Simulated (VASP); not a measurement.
# WS2 (P6_3/mmc) in VASP: further runs

WS2 is run at these levels: LDA; tasks: relaxation of shape and atoms at fixed volume.

Program: VASP 6.6.1. These are calculated values, not measurements. Logs are shortened: lines on timing, memory, paths and dates and some standing lists are left out, and cuts for length are marked.

**1. The cell of the first run**

The structure is hexagonal, space group P6_3/mmc (No. 194). Conventional cell: a = 3.165 Å, b = 3.165 Å, c = 12.578 Å, α = 90.00°, β = 90.00°, γ = 120.00°. W (site symmetry -6m2) has 6 S at 2.41 Å and 6 W at 3.17 Å within 3.2 Å. S (site symmetry 3m) has 3 W at 2.41 Å and 7 S at 3.15 to 3.17 Å within 3.2 Å.

**2. Relaxation of shape and atoms at fixed volume, LDA (18.19 Å³/atom)**

The input, INCAR:

```
SYSTEM = WS2
PREC = Accurate ; ENCUT = 500
EDIFF = 1E-7 ; ISMEAR = 0
SIGMA = 0.02 ; LREAL = .False.
LASPH = .True. ; NELM = 120
ALGO = Normal ; ISIF = 4
LWAVE = .False. ; LCHARG = .False.
IBRION = 2 ; NSW = 50
EDIFFG = -0.01 ; GGA_COMPAT = .False.
NELMIN = 4
```

The input, KPOINTS:

```
Automatic mesh
0
Gamma
  12 12 4
  0 0 0
```

The input, POSCAR:

```
WS2
1.0
    3.1652065284      0.0000000000      0.0000000000
   -1.5826032642      2.7411492618      0.0000000000
    0.0000000000      0.0000000000     12.5782172107
W S
2 4
Direct
    0.3333333333      0.6666666667      0.2500000000
    0.6666666667      0.3333333333      0.7500000000
    0.3333333333      0.6666666667      0.6247471323
    0.6666666667      0.3333333333      0.1247471323
    0.3333333333      0.6666666667      0.8752528677
    0.6666666667      0.3333333333      0.3752528677
```

Potentials or basis: VASP PAW LDA potentials, release 64 (W_sv, S).

The run is started by

```bash
$ cat potpaw_LDA.64/W_sv/POTCAR potpaw_LDA.64/S/POTCAR > POTCAR
$ mpirun -np 1 vasp_std > vasp.out
```

OUTCAR:

```text
SYSTEM = WS2
   PREC = Accurate
   ENCUT = 500
   EDIFF = 1E-7
   ISMEAR = 0
   LREAL = .False.
   LASPH = .True.
   NELM = 120
   ISIF = 4
   IBRION = 2
   NSW = 50
   EDIFFG = -0.01
   NELMIN = 4

 ion  position               nearest neighbor table
   1  0.333  0.667  0.250-   4 2.41   6 2.41   4 2.41   6 2.41   4 2.41   6 2.41
   2  0.667  0.333  0.750-   3 2.41   5 2.41   3 2.41   5 2.41   3 2.41   5 2.41
   3  0.333  0.667  0.625-   2 2.41   2 2.41   2 2.41
   4  0.667  0.333  0.125-   1 2.41   1 2.41   1 2.41
   5  0.333  0.667  0.875-   2 2.41   2 2.41   2 2.41
   6  0.667  0.333  0.375-   1 2.41   1 2.41   1 2.41

  LATTYP: Found a hexagonal cell.
 ALAT       =     3.1652065284
 C/A-ratio  =     3.9739009439

  Lattice vectors:

 A1 = (   3.1652065284,   0.0000000000,   0.0000000000)
 A2 = (  -1.5826032642,   2.7411492618,   0.0000000000)
 A3 = (   0.0000000000,   0.0000000000,  12.5782172107)

Analysis of symmetry for initial positions (statically):
=====================================================================
 Subroutine PRICEL returns:
 Original cell was already a primitive cell.

 Routine SETGRP: Setting up the symmetry group for a
 hexagonal supercell.

 Subroutine GETGRP returns: Found 24 space group operations
 (whereof 12 operations were pure point group operations)
 out of a pool of 24 trial point group operations.

The static configuration has the point symmetry D_3d.
 The point group associated with its full space group is D_6h.

Analysis of symmetry for dynamics (positions and initial velocities):
=====================================================================
 Subroutine PRICEL returns:
 Original cell was already a primitive cell.

 Routine SETGRP: Setting up the symmetry group for a
 hexagonal supercell.

 Subroutine GETGRP returns: Found 24 space group operations
 (whereof 12 operations were pure point group operations)
 out of a pool of 24 trial point group operations.

The dynamic configuration has the point symmetry D_3d.
 The point group associated with its full space group is D_6h.

 Subroutine INISYM returns: Found 24 space group operations
 (whereof 12 operations are pure point group operations),
 and found     1 'primitive' translations

----------------------------------------------------------------------------------------

                                     Primitive cell

  volume of cell :     109.1324

  direct lattice vectors                    reciprocal lattice vectors
     3.165206528  0.000000000  0.000000000     0.315935150  0.182405244  0.000000000
    -1.582603264  2.741149262  0.000000000     0.000000000  0.364810488  0.000000000
     0.000000000  0.000000000 12.578217211     0.000000000  0.000000000  0.079502523

  length of vectors
     3.165206528  3.165206528 12.578217211     0.364810488  0.364810488  0.079502523

  position of ions in fractional coordinates (direct lattice)
     0.333333333  0.666666667  0.250000000
     0.666666667  0.333333333  0.750000000
     0.333333333  0.666666667  0.624747132
     0.666666667  0.333333333  0.124747132
     0.333333333  0.666666667  0.875252868
     0.666666667  0.333333333  0.375252868

  ion indices of the primitive-cell ions
   primitive index   ion index
                 1           1
                 2           2
                 3           3
                 4           4
                 5           5
                 6           6

----------------------------------------------------------------------------------------

 KPOINTS: Automatic mesh

Automatic generation of k-mesh.
 Grid dimensions read from file:
 generate k-points for:   12   12    4

 Generating k-lattice:

  Cartesian coordinates                     Fractional coordinates (reciprocal lattice)
     0.026327929  0.015200437  0.000000000     0.083333333  0.000000000  0.000000000
     0.000000000  0.030400874  0.000000000     0.000000000  0.083333333  0.000000000
     0.000000000  0.000000000  0.019875631     0.000000000  0.000000000  0.250000000

  Length of vectors
     0.030400874  0.030400874  0.019875631

  Shift w.r.t. Gamma in fractional coordinates (k-lattice)
     0.000000000  0.000000000  0.000000000

 Subroutine IBZKPT returns following result:
 ===========================================

 Found     57 irreducible k-points:

 Following reciprocal coordinates:
            Coordinates               Weight
  0.000000  0.000000  0.000000      1.000000
  0.083333  0.000000  0.000000      6.000000
  0.166667  0.000000  0.000000      6.000000
  0.250000  0.000000  0.000000      6.000000
  0.333333  0.000000  0.000000      6.000000
  0.416667  0.000000  0.000000      6.000000
[... 16 lines left out ...]
  0.250000  0.000000  0.250000     12.000000
  0.333333  0.000000  0.250000     12.000000
 [... further k-points ...]
   k-points           NKPTS =     57   k-points in BZ     NKDIM =     57   number of bands    NBANDS=     31
   number of dos      NEDOS =    301   number of ions     NIONS =      6
   total plane-waves  NPLWV =  55296
   dimension x,y,z NGX =    24 NGY =   24 NGZ =   96
   dimension x,y,z NGXF=    48 NGYF=   48 NGZF=  192
   ions per type =               2   4
   NGX,Y,Z   is equivalent  to a cutoff of  12.61, 12.61, 12.69 a.u.
   NGXF,Y,Z  is equivalent  to a cutoff of  25.21, 25.21, 25.38 a.u.
 SYSTEM =  WS2
   PREC   = accura    normal or accurate (medium, high low for compatibility)
   ISTART =      0    job   : 0-new  1-cont  2-samecut
   ICHARG =      2    charge: 1-file 2-atom 10-const
   ISPIN  =      1    spin polarized calculation?
   LNONCOLLINEAR =      F non collinear calculations
   LSORBIT =      F    spin-orbit coupling
   LASPH  =      T    aspherical Exc in radial PAW
   ENCUT  =  500.0 eV  36.75 Ry    6.06 a.u.   5.77  5.77 22.93*2*pi/ulx,y,z
   NELM   =    120;   NELMIN=  4; NELMDL= -5     # of ELM steps
   EDIFF  = 0.1E-06   stopping-criterion for ELM
   LREAL  =      F    real-space projection
   EDIFFG = -.1E-01   stopping-criterion for IOM
   NSW    =     50    number of steps for IOM
   IBRION =      2    ionic relax: 0-MD 1-quasi-New 2-CG
   NFREE  =      1    steps in history (QN), initial steepest desc. (CG)
   ISIF   =      4    stress and relaxation
   ISYM   =      2    0-nonsym 1-usesym 2-fastsym
   POTIM  = 0.5000    time-step for ionic-motion
   TEBEG  =    0.0;   TEEND  =   0.0 temperature during run
   PSTRESS=    0.0 pullay stress
   NELECT =      52.0000    total number of electrons
   NUPDOWN=      -1.0000    fix difference up-down
   EMIN   =  10.00;   EMAX   =-10.00  energy-range for DOS
   EFERMI =   0.00;   METHOD = LEGACY
   ISMEAR =     0;   SIGMA  =   0.02  broadening in eV -4-tet -1-fermi 0-gaus
   EFERMI_NEDOS =   21; number of points for ismear=-14 and -15
   IALGO  =     38    algorithm
   IMIX   =      4    mixing-type and parameters
     AMIX     =   0.40;   BMIX     =  1.00
     AMIX_MAG =   1.60;   BMIX_MAG =  1.00
  volume/ion in A,a.u.               =      18.19       122.74
  Fermi-wavevector in a.u.,A,eV,Ry     =   1.278669  2.416333 22.245436  1.634993
  Thomas-Fermi vector in A             =   2.411198
   LORBIT       =      0    0 simple, 1 ext, 2 COOP (PROOUT), +10 PAW based schemes
   GGA     = CA    functional components
   LHFCALC =     F    Hartree Fock is set to
   AEXX    =    0.0000 exact exchange contribution
   IVDW    =     0    specifies the selected vdW correction
   LEPSILON=     F    determine dielectric tensor
   LRPA    =     F    only Hartree local field effects (RPA)
 conjugate gradient relaxation of ions
 non-spin polarized calculation
 Gauss-broadening in eV      SIGMA  =   0.02
  energy-cutoff  :      500.00
  volume of cell :      109.13
 maximum number of plane-waves:      2792
 NGX is ok and might be reduce to    24
   NGX = 11   NGY = 11   NGZ = 45

--------------------------------------- Ionic step        1  -------------------------------------------

 number of electron      52.0000001 magnetization

 Free energy of the ion-electron system (eV)
  ---------------------------------------------------
  ext. energy  EPLUGINS =         0.00000000
  ---------------------------------------------------
  free energy    TOTEN  =       -52.46101189 eV

  energy without entropy =      -52.46101189  energy(sigma->0) =      -52.46101189

------------------------ aborting loop because EDIFF is reached ----------------------------------------

  FORCE on cell =-STRESS in cart. coord.  units (eV):
  Direction    XX          YY          ZZ          XY          YZ          ZX
  --------------------------------------------------------------------------------------
  -------------------------------------------------------------------------------------
  Total       -3.4849137     -3.4849137     -3.7353622      0.0000000      0.0000000     -0.0000000
  in kB      -51.1621498    -51.1621498    -54.8389934      0.0000000      0.0000000     -0.0000000
  external PRESSURE =     -52.3877643 kB  Pullay stress =       0.0000000 kB
[... 185 lines left out ...]
  energy  without entropy=      -52.4939462826  energy(sigma->0) =      -52.49394628

--------------------------------------- Ionic step        6  -------------------------------------------

 number of electron      51.9999990 magnetization

 Free energy of the ion-electron system (eV)
  ---------------------------------------------------
  ext. energy  EPLUGINS =         0.00000000
  ---------------------------------------------------
  free energy    TOTEN  =       -52.49397950 eV

  energy without entropy =      -52.49397950  energy(sigma->0) =      -52.49397950

 E-fermi :   7.1120     XC(G=0): -11.0414

 val. band max:        6.8644204836   @ k =   0.0000   0.0000   0.0000
 cond. band min:       7.9742669052   @ k =   0.1667   0.1667   0.0000
 fundamental gap:      1.1098464216
 Fermi energy:         7.1120084006

 k-point     1 :       0.0000    0.0000    0.0000
  band No.  band energies     occupation
      1     -67.1403      2.00000
      2     -67.1403      2.00000
      3     -31.6882      2.00000
      4     -31.6882      2.00000
      5     -31.4845      2.00000
      6     -31.4845      2.00000
[... 805 lines left out ...]
     30       9.2108      0.00000
     31       9.9370      0.00000

 [... further k-points ...]

------------------------ aborting loop because EDIFF is reached ----------------------------------------

  FORCE on cell =-STRESS in cart. coord.  units (eV):
  Direction    XX          YY          ZZ          XY          YZ          ZX
  --------------------------------------------------------------------------------------
  -------------------------------------------------------------------------------------
  Total       -1.0024130     -1.0024130     -0.9628478      0.0000000      0.0000000      0.0000000
  in kB      -14.7164633    -14.7164633    -14.1356043      0.0000000      0.0000000      0.0000000
  external PRESSURE =     -14.5228436 kB  Pullay stress =       0.0000000 kB
[... 21 lines left out ...]
  FREE ENERGIE OF THE ION-ELECTRON SYSTEM (eV)
  ---------------------------------------------------
  free  energy   TOTEN  =       -52.4939795034 eV

  energy  without entropy=      -52.4939795034  energy(sigma->0) =      -52.49397950

 reached required accuracy - stopping structural energy minimisation
```

It took 17 min on 1 thread of Intel Xeon 8259CL, shared host; peak memory 0.29 GiB.

Results:

| Quantity | Value |
| --- | --- |
| Free energy | -52.4940 eV |
| Energy gained by relaxing | 5.5 meV/atom |
| Ionic steps | 6 |
| Pressure after relaxing | -1.5 GPa |
| Largest force after relaxing | 0.010 eV/Å |
| Band gap on the k mesh | 1.11 eV (least direct gap 1.87 eV) |

Forces in eV/Å, atoms in the order of the input:
```
W    0.000  0.000  0.000
W    0.000  0.000  0.000
S    0.000  0.000 -0.010
S    0.000  0.000 -0.010
S    0.000  0.000  0.010
S    0.000  0.000  0.010
```

The path:
```
step  energy change (eV)  largest force (eV/Å)  pressure (GPa)  volume (Å³)
   1              0.0000                0.4585           -5.24       109.13
   2             -0.0193                0.0051           -2.94       109.13
   3             -0.0193                0.0244           -3.08       109.13
   4             -0.0296                0.0074           -2.27       109.13
   5             -0.0329                0.0113           -1.37       109.13
   6             -0.0330                0.0099           -1.45       109.13
```

Final structure:
```xyz
6
Lattice="3.1419 0.0000 0.0000 -1.5709 2.7209 0.0000 0.0000 0.0000 12.7657" Properties=species:S:1:pos:R:3 pbc="T T T"
W     0.0000    1.8140    3.1914
W     1.5709    0.9070    9.5743
S     0.0000    1.8140    8.0138
S     1.5709    0.9070    1.6309
S     0.0000    1.8140   11.1348
S     1.5709    0.9070    4.7519
```

Levels at points of the mesh, in eV from the valence-band top:
| k point | band 24 | band 25 | band 26 | band 27 | band 28 | band 29 |
| --- | --- | --- | --- | --- | --- | --- |
| (0.00, 0.00, 0.00) | -1.66 | -1.12 | 0.00 | 2.46 | 2.46 | 2.47 |
| (0.50, 0.00, 0.00) | -1.63 | -1.53 | -1.42 | 2.45 | 2.48 | 2.74 |
| (0.00, 0.00, 0.50) | -2.12 | -0.33 | -0.33 | 2.46 | 2.46 | 2.46 |
| (0.50, 0.00, 0.50) | -1.70 | -1.47 | -1.47 | 2.46 | 2.46 | 2.89 |

Caveat: spin-orbit coupling is left out, which moves the levels of the heavy elements. A k mesh can miss the band edges.

**3. Relaxation of shape and atoms at fixed volume, LDA (18.70 Å³/atom)**

This run uses another cell than the first one, of 18.70 Å³/atom.

The input, INCAR:

```
  PREC = Accurate
  ENCUT = 500
  EDIFF = 1E-7
  ISMEAR = 0
  SIGMA = 0.02
  LREAL = F
  LASPH = T
  NELM = 120
  ALGO = Normal
  ISIF = 4
  LWAVE = F
  LCHARG = F
  IBRION = 2
  NSW = 50
  EDIFFG = -0.01
  GGA_COMPAT = F
  NELMIN = 4
```

The input, KPOINTS:

```
regular mesh
0
Gamma
  12 12 4
```

The input, POSCAR:

```
WS2
1.0
    3.1682458767      0.0000000000      0.0000000000
   -1.5841229383      2.7437814146      0.0000000000
    0.0000000000      0.0000000000     12.9094004201
W S
2 4
Direct
    0.3333333333      0.6666666667      0.2500000000
    0.6666666667      0.3333333333      0.7500000000
    0.3333333333      0.6666666667      0.6280480430
    0.6666666667      0.3333333333      0.1280480430
    0.3333333333      0.6666666667      0.8719519570
    0.6666666667      0.3333333333      0.3719519570
```

Potentials or basis: VASP PAW LDA potentials, release 64 (W_sv, S).

The run is started by

```bash
$ cat potpaw_LDA.64/W_sv/POTCAR potpaw_LDA.64/S/POTCAR > POTCAR
$ mpirun -np 1 vasp_std > vasp.out
```

It took 18 min on 1 thread of Intel Xeon 8259CL, shared host; peak memory 0.3 GiB.

The run converged. Its results:

| Item | Value |
| --- | --- |
| Free energy | -52.4651 eV |
| Energy gained by relaxing | 5.5 meV/atom |
| Ionic steps | 7 |
| Pressure after relaxing | -1.6 GPa |
| Largest force after relaxing | 0.006 eV/Å |
| Band gap on the k mesh | 1.24 eV (least direct gap 1.88 eV) |

Forces on the atoms (eV/Å):
```
W    0.000  0.000  0.000
W    0.000  0.000  0.000
S    0.000  0.000  0.006
S    0.000  0.000  0.006
S    0.000  0.000 -0.006
S    0.000  0.000 -0.006
```

Stress tensor (GPa, compression positive):
```
-1.60  0.00  0.00
 0.00 -1.60  0.00
 0.00  0.00 -1.68
```

The path:
```tsv
step	energy change (eV)	largest force (eV/Å)	pressure (GPa)	volume (Å³)
1	0.0000	0.4496	-5.41	112.22
2	-0.0187	0.0015	-3.20	112.22
3	-0.0187	0.0237	-3.32	112.22
4	-0.0292	0.0073	-2.50	112.22
5	-0.0333	0.0114	-1.58	112.22
6	-0.0333	0.0122	-1.54	112.22
7	-0.0333	0.0060	-1.63	112.22
```

Final structure:
```yaml
crystal:
  lattice:
    - [3.14272, 0.00000, 0.00000]
    - [-1.57136, 2.72167, 0.00000]
    - [0.00000, 0.00000, 13.11997]
  atoms:
    - { symbol: W, position: [0.33333, 0.66667, 0.25000] }
    - { symbol: W, position: [0.66667, 0.33333, 0.75000] }
    - { symbol: S, position: [0.33333, 0.66667, 0.63103] }
    - { symbol: S, position: [0.66667, 0.33333, 0.13103] }
    - { symbol: S, position: [0.33333, 0.66667, 0.86897] }
    - { symbol: S, position: [0.66667, 0.33333, 0.36897] }
```

Levels at points of the mesh, in eV from the valence-band top:
| k point | band 24 | band 25 | band 26 | band 27 | band 28 | band 29 |
| --- | --- | --- | --- | --- | --- | --- |
| (0.00, 0.00, 0.00) | -1.75 | -0.99 | 0.00 | 2.56 | 2.56 | 2.57 |
| (0.50, 0.00, 0.00) | -1.55 | -1.41 | -1.33 | 2.54 | 2.56 | 2.86 |
| (0.00, 0.00, 0.50) | -2.02 | -0.32 | -0.32 | 2.56 | 2.56 | 2.56 |
| (0.50, 0.00, 0.50) | -1.60 | -1.37 | -1.37 | 2.55 | 2.55 | 2.98 |

Caveat: spin-orbit coupling is left out, which moves the levels of the heavy elements.
